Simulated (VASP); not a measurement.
# TaS2 in VASP: single point with PBE+D4

Aim: the single point of TaS2 with PBE+D4.

Program: VASP 6.6.1. These are calculated values, not measurements. Logs are shortened: lines on timing, memory, paths and dates and some standing lists are left out, and cuts for length are marked.

## Step 1: The cell of the first run

The cell holds a slab with vacuum, 3 atoms: a = 3.306 Å, b = 3.306 Å, c = 25.920 Å, α = 90.00°, β = 90.00°, γ = 120.00°.

## Step 2: Single point, PBE+D4

Contents of INCAR:

```
  PREC = Accurate
  ENCUT = 400
  EDIFF = 1E-6
  ISMEAR = 0
  SIGMA = 0.04
  LREAL = False
  LASPH = True
  NELM = 120
  ALGO = Normal
  ISIF = 2
  LWAVE = False
  LCHARG = False
  LDIPOL = True
  IDIPOL = 3
  DIPOL = 0.5 0.5 0.358
  GGA = PE
  IVDW = 13
  NBANDS = 18
  GGA_COMPAT = False
  NELMDL = -8
```

Contents of KPOINTS:

```
Automatic mesh
0
Gamma
  12 12 1
```

Contents of POSCAR:

```
TaS2
1.0
    3.3063608228      0.0000000000      0.0000000000
   -1.6531804114      2.8633924666      0.0000000000
    0.0000000000      0.0000000000     25.9200000000
S Ta
2 1
Direct
    0.6666666667      0.3333333333      0.2974831545
    0.6666666667      0.3333333333      0.4184831998
    0.3333333333      0.6666666667      0.3580168822
```

Potentials or basis: VASP PAW PBE potentials, release 64 (S, Ta_pv).

On the command line:

```bash
$ cat potpaw_PBE.64/S/POTCAR potpaw_PBE.64/Ta_pv/POTCAR > POTCAR
$ mpirun -np 1 vasp_std > vasp.out
```

OUTCAR:

```text
PREC = Accurate
   ENCUT = 400
   EDIFF = 1E-6
   ISMEAR = 0
   LREAL = False
   LASPH = True
   NELM = 120
   ISIF = 2
   GGA = PE
   IVDW = 13
   NELMDL = -8

 ion  position               nearest neighbor table
   1  0.667  0.333  0.297-   3 2.47   3 2.47   3 2.47
   2  0.667  0.333  0.418-   3 2.47   3 2.47   3 2.47
   3  0.333  0.667  0.358-   2 2.47   2 2.47   2 2.47   1 2.47   1 2.47   1 2.47

  LATTYP: Found a hexagonal cell.
 ALAT       =     3.3063608228
 C/A-ratio  =     7.8394347711

  Lattice vectors:

 A1 = (   3.3063608228,   0.0000000000,   0.0000000000)
 A2 = (  -1.6531804114,   2.8633924666,   0.0000000000)
 A3 = (   0.0000000000,   0.0000000000,  25.9200000000)

Analysis of symmetry for initial positions (statically):
=====================================================================
 Subroutine PRICEL returns:
 Original cell was already a primitive cell.

 Routine SETGRP: Setting up the symmetry group for a
 hexagonal supercell.

 Subroutine GETGRP returns: Found  6 space group operations
 (whereof  6 operations were pure point group operations)
 out of a pool of 24 trial point group operations.

The static configuration has the point symmetry C_3v.

Analysis of symmetry for dynamics (positions and initial velocities):
=====================================================================
 Subroutine PRICEL returns:
 Original cell was already a primitive cell.

 Routine SETGRP: Setting up the symmetry group for a
 hexagonal supercell.

 Subroutine GETGRP returns: Found  6 space group operations
 (whereof  6 operations were pure point group operations)
 out of a pool of 24 trial point group operations.

The dynamic configuration has the point symmetry C_3v.

 Subroutine INISYM returns: Found  6 space group operations
 (whereof  6 operations are pure point group operations),
 and found     1 'primitive' translations

----------------------------------------------------------------------------------------

                                     Primitive cell

  volume of cell :     245.3952

  direct lattice vectors                    reciprocal lattice vectors
     3.306360823  0.000000000  0.000000000     0.302447329  0.174618047  0.000000000
    -1.653180411  2.863392467  0.000000000     0.000000000  0.349236094  0.000000000
     0.000000000  0.000000000 25.920000000     0.000000000  0.000000000  0.038580247

  length of vectors
     3.306360823  3.306360823 25.920000000     0.349236094  0.349236094  0.038580247

  position of ions in fractional coordinates (direct lattice)
     0.666666667  0.333333333  0.297483155
     0.666666667  0.333333333  0.418483200
     0.333333333  0.666666667  0.358016882

  ion indices of the primitive-cell ions
   primitive index   ion index
                 1           1
                 2           2
                 3           3

----------------------------------------------------------------------------------------

 KPOINTS: Automatic mesh

Automatic generation of k-mesh.
 Grid dimensions read from file:
 generate k-points for:   12   12    1

 Generating k-lattice:

  Cartesian coordinates                     Fractional coordinates (reciprocal lattice)
     0.025203944  0.014551504  0.000000000     0.083333333 -0.000000000  0.000000000
     0.000000000  0.029103008  0.000000000     0.000000000  0.083333333  0.000000000
     0.000000000  0.000000000  0.038580247     0.000000000  0.000000000  1.000000000

  Length of vectors
     0.029103008  0.029103008  0.038580247

  Shift w.r.t. Gamma in fractional coordinates (k-lattice)
     0.000000000  0.000000000  0.000000000

 Subroutine IBZKPT returns following result:
 ===========================================

 Found     19 irreducible k-points:

 Following reciprocal coordinates:
            Coordinates               Weight
  0.000000  0.000000  0.000000      1.000000
  0.083333 -0.000000  0.000000      6.000000
  0.166667 -0.000000  0.000000      6.000000
  0.250000 -0.000000  0.000000      6.000000
  0.333333 -0.000000  0.000000      6.000000
  0.416667 -0.000000  0.000000      6.000000
[... 11 lines left out ...]
  0.333333  0.250000  0.000000     12.000000
  0.333333  0.333333  0.000000      2.000000
   k-points           NKPTS =     19   k-points in BZ     NKDIM =     19   number of bands    NBANDS=     18
   number of dos      NEDOS =    301   number of ions     NIONS =      3
   total plane-waves  NPLWV = 103680
   dimension x,y,z NGX =    24 NGY =   24 NGZ =  180
   dimension x,y,z NGXF=    48 NGYF=   48 NGZF=  360
   ions per type =               2   1
   NGX,Y,Z   is equivalent  to a cutoff of  12.07, 12.07, 11.54 a.u.
   NGXF,Y,Z  is equivalent  to a cutoff of  24.13, 24.13, 23.09 a.u.
 SYSTEM =  unknown system
   PREC   = accura    normal or accurate (medium, high low for compatibility)
   ISTART =      0    job   : 0-new  1-cont  2-samecut
   ICHARG =      2    charge: 1-file 2-atom 10-const
   ISPIN  =      1    spin polarized calculation?
   LNONCOLLINEAR =      F non collinear calculations
   LSORBIT =      F    spin-orbit coupling
   LASPH  =      T    aspherical Exc in radial PAW
   ENCUT  =  400.0 eV  29.40 Ry    5.42 a.u.   5.39  5.39 42.27*2*pi/ulx,y,z
   NELM   =    120;   NELMIN=  2; NELMDL= -8     # of ELM steps
   EDIFF  = 0.1E-05   stopping-criterion for ELM
   LREAL  =      F    real-space projection
   EDIFFG = 0.1E-04   stopping-criterion for IOM
   NSW    =      0    number of steps for IOM
   IBRION =     -1    ionic relax: 0-MD 1-quasi-New 2-CG
   NFREE  =      0    steps in history (QN), initial steepest desc. (CG)
   ISIF   =      2    stress and relaxation
   ISYM   =      2    0-nonsym 1-usesym 2-fastsym
   POTIM  = 0.5000    time-step for ionic-motion
   TEBEG  =    0.0;   TEEND  =   0.0 temperature during run
   PSTRESS=    0.0 pullay stress
   NELECT =      23.0000    total number of electrons
   NUPDOWN=      -1.0000    fix difference up-down
   EMIN   =  10.00;   EMAX   =-10.00  energy-range for DOS
   EFERMI =   0.00;   METHOD = LEGACY
   ISMEAR =     0;   SIGMA  =   0.04  broadening in eV -4-tet -1-fermi 0-gaus
   EFERMI_NEDOS =   21; number of points for ismear=-14 and -15
   IALGO  =     38    algorithm
   IMIX   =      4    mixing-type and parameters
     AMIX     =   0.40;   BMIX     =  1.00
     AMIX_MAG =   1.60;   BMIX_MAG =  1.00
  volume/ion in A,a.u.               =      81.80       552.00
  Fermi-wavevector in a.u.,A,eV,Ry     =   0.743639  1.405274  7.524005  0.552999
  Thomas-Fermi vector in A             =   1.838802
   LORBIT       =      0    0 simple, 1 ext, 2 COOP (PROOUT), +10 PAW based schemes
   GGA     = PE    functional components
   LHFCALC =     F    Hartree Fock is set to
   AEXX    =    0.0000 exact exchange contribution
   IVDW    =    13    specifies the selected vdW correction
   LEPSILON=     F    determine dielectric tensor
   LRPA    =     F    only Hartree local field effects (RPA)
 non-spin polarized calculation
 Gauss-broadening in eV      SIGMA  =   0.04
  energy-cutoff  :      400.00
  volume of cell :      245.40
 maximum number of plane-waves:      4549
 NGX is ok and might be reduce to    24
   NGX = 11   NGY = 11   NGZ = 85

 number of electron      22.9999994 magnetization

 dipolmoment           0.000000      0.000000     -0.000210 electrons x Angstroem

 Free energy of the ion-electron system (eV)
  ---------------------------------------------------
  ext. energy  EPLUGINS =         0.00000000
  ---------------------------------------------------
  free energy    TOTEN  =       -23.20644349 eV

  energy without entropy =      -23.20510486  energy(sigma->0) =      -23.20577418

 E-fermi :  -3.3909     XC(G=0):  -2.8665

 val. band max:       -3.4457622541   @ k =   0.1667   0.1667   0.0000
 cond. band min:      -3.3895688414   @ k =   0.2500  -0.0000   0.0000
 fundamental gap:      0.0561934127
 Fermi energy:        -3.3909257216

 k-point     1 :       0.0000    0.0000    0.0000
  band No.  band energies     occupation
      1     -37.8848      2.00000
      2     -37.7615      2.00000
      3     -37.7615      2.00000
      4     -17.4622      2.00000
      5     -15.8985      2.00000
      6      -9.0355      2.00000
[... 10 lines left out ...]
     17       1.3649      0.00000
     18       2.2012      0.00000

 k-point     2 :       0.0833   -0.0000    0.0000
  band No.  band energies     occupation
      1     -37.8807      2.00000
      2     -37.7837      2.00000
      3     -37.7666      2.00000
      4     -17.3614      2.00000
      5     -15.8677      2.00000
      6      -8.9127      2.00000
[... 10 lines left out ...]
     17       1.7996      0.00000
     18       2.3321      0.00000

 k-point     3 :       0.1667   -0.0000    0.0000
  band No.  band energies     occupation
      1     -37.8692      2.00000
      2     -37.8440      2.00000
      3     -37.7804      2.00000
      4     -17.0763      2.00000
      5     -15.7806      2.00000
      6      -8.5789      2.00000
[... 10 lines left out ...]
     17       2.5076      0.00000
     18       2.7045      0.00000

 k-point     4 :       0.2500   -0.0000    0.0000
  band No.  band energies     occupation
      1     -37.9253      2.00000
      2     -37.8536      2.00000
      3     -37.7993      2.00000
      4     -16.6590      2.00000
      5     -15.6541      2.00000
      6      -8.2276      2.00000
[... 270 lines left out ...]
      4     -15.6920      2.00000
      5     -15.3481      2.00000
      6      -8.4349      2.00000
[... 10 lines left out ...]
     17       3.7768      0.00000
     18       4.7319      0.00000

 k-point    18 :       0.3333    0.2500    0.0000
  band No.  band energies     occupation
      1     -38.0288      2.00000
      2     -37.9301      2.00000
      3     -37.8164      2.00000
      4     -15.4900      2.00000
      5     -15.2802      2.00000
      6      -8.3926      2.00000
[... 10 lines left out ...]
     17       3.3598      0.00000
     18       4.5677      0.00000

 k-point    19 :       0.3333    0.3333    0.0000
  band No.  band energies     occupation
      1     -38.0048      2.00000
      2     -37.9677      2.00000
      3     -37.8143      2.00000
      4     -15.4167      2.00000
      5     -15.2516      2.00000
      6      -8.3912      2.00000
[... 10 lines left out ...]
     17       3.6835      0.00000
     18       3.9295      0.00000

------------------------ aborting loop because EDIFF is reached ----------------------------------------

 vacuum level on the upper side and lower side of the slab       (xc-potential included)        -0.008        -0.004

  DFT-D4 for vdW energy calculation

  Edisp (eV):   -0.72754

  FORCE on cell =-STRESS in cart. coord.  units (eV):
  Direction    XX          YY          ZZ          XY          YZ          ZX
  --------------------------------------------------------------------------------------
  -------------------------------------------------------------------------------------
  Total       0.30959     0.30959     0.03371     0.00000    -0.00000    -0.00000
  in kB       2.02129     2.02129     0.22007     0.00000    -0.00000    -0.00000
  external pressure =        1.42 kB  Pullay stress =        0.00 kB

 VOLUME and BASIS-vectors are now :
 -----------------------------------------------------------------------------
  energy-cutoff  :      400.00
  volume of cell :      245.40
      direct lattice vectors                 reciprocal lattice vectors
     3.306360823  0.000000000  0.000000000     0.302447329  0.174618047  0.000000000
    -1.653180411  2.863392467  0.000000000     0.000000000  0.349236094  0.000000000
     0.000000000  0.000000000 25.920000000     0.000000000  0.000000000  0.038580247

 POSITION                                       TOTAL-FORCE (eV/Angst)
 -----------------------------------------------------------------------------------
      1.65318      0.95446      7.71076        -0.000000     -0.000000     -0.005032
      1.65318      0.95446     10.84708         0.000000      0.000000      0.025691
     -0.00000      1.90893      9.27980        -0.000000     -0.000000     -0.020658
 -----------------------------------------------------------------------------------
    total drift:                               -0.000000      0.000000      0.000057

  FREE ENERGIE OF THE ION-ELECTRON SYSTEM (eV)
  ---------------------------------------------------
  free  energy   TOTEN  =       -23.9339842117 eV

  energy  without entropy=      -23.9326455874  energy(sigma->0) =      -23.93331490

 vacuum level on the upper side and lower side of the slab         2.487         2.492
```

It used 91 s of CPU time on 1 thread of Intel(R) Xeon(R) Processor (Emerald Rapids), with other jobs on the host.

Results:

- Free energy: -23.9340 eV
- Largest force: 0.026 eV/Å
- Band gap on the k mesh: zero (an odd number of electrons rules out a gap without spin polarisation)
- Dispersion energy per atom: -0.243 eV

Forces on the atoms (eV/Å):
```
S    0.000  0.000 -0.005
S    0.000  0.000  0.026
Ta   0.000  0.000 -0.021
```

Levels at points of the mesh, in eV from the Fermi level:
| k point | band 9 | band 10 | band 11 | band 12 | band 13 | band 14 |
| --- | --- | --- | --- | --- | --- | --- |
| (0.00, 0.00, 0.00) | -1.60 | -1.24 | -1.24 | 0.97 | 3.33 | 3.33 |
| (0.50, 0.00, 0.00) | -2.88 | -1.61 | -1.19 | -0.28 | 3.74 | 4.11 |

Caveat: spin-orbit coupling is left out, which moves the levels of the heavy elements; an odd number of electrons without spin polarisation forces a metal; a magnetic or distorted state may lie lower.

The gap in the log of VASP goes by the Fermi energy; the results here count the filled bands.